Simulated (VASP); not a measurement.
Input of a VASP 6.6.1 run:

Contents of INCAR:

```
ALGO     = Normal         # electronic algorithm
EDIFF    = 1E-6           # SCF threshold, eV
ENCUT    = 600            # plane-wave cutoff, eV
GGA      = PE             # functional
GGA_COMPAT= F            
ISIF     = 2              # what is computed and relaxed
ISMEAR   = -1             # smearing method
LASPH    = T              # aspherical terms in the spheres
LCHARG   = F              # write CHGCAR
LREAL    = F              # projectors in reciprocal space
LWAVE    = F              # write WAVECAR
NBANDS   = 10             # bands
NELM     = 120            # most SCF steps
PREC     = Accurate       # precision mode
SIGMA    = 0.05           # smearing width, eV
```

File KPOINTS:

```
k-points
0
Gamma
  18 18 18
```

File POSCAR:

```
F
1.0
   -1.3880294107      1.3880294107      1.3608131478
    1.3880294107     -1.3880294107      1.3608131478
    1.3335968848      1.3335968848     -1.3608131478
F
1
Direct
    0.0000000000      0.0000000000      0.0000000000
```

Potentials or basis: VASP PAW PBE potentials, release 64 (F).

Launch:

```sh
$ cat potpaw_PBE.64/F/POTCAR > POTCAR
$ mpirun -np 1 vasp_std > vasp.out
```

Problem. Estimate the pressure.

Solution. -0.7 GPa.

Problem. Predict the band gap on the k mesh.

Solution. Zero (an odd number of electrons rules out a gap without spin polarisation).

Stress tensor (GPa, compression positive):
```
-0.70 -4.58  0.00
-4.58 -0.70  0.00
 0.00  0.00 -0.79
```

Caveat: the cell differs from its parent crystal (xy shear strain of -4 %); the nearest neighbours stand farther apart than a usual bond; an odd number of electrons without spin polarisation forces a metal; a magnetic or distorted state may lie lower.

Time and hardware: the PBE single point behind this took 64 s (wall time) on one MPI rank of Intel Xeon 8481C. The host was shared with other jobs.
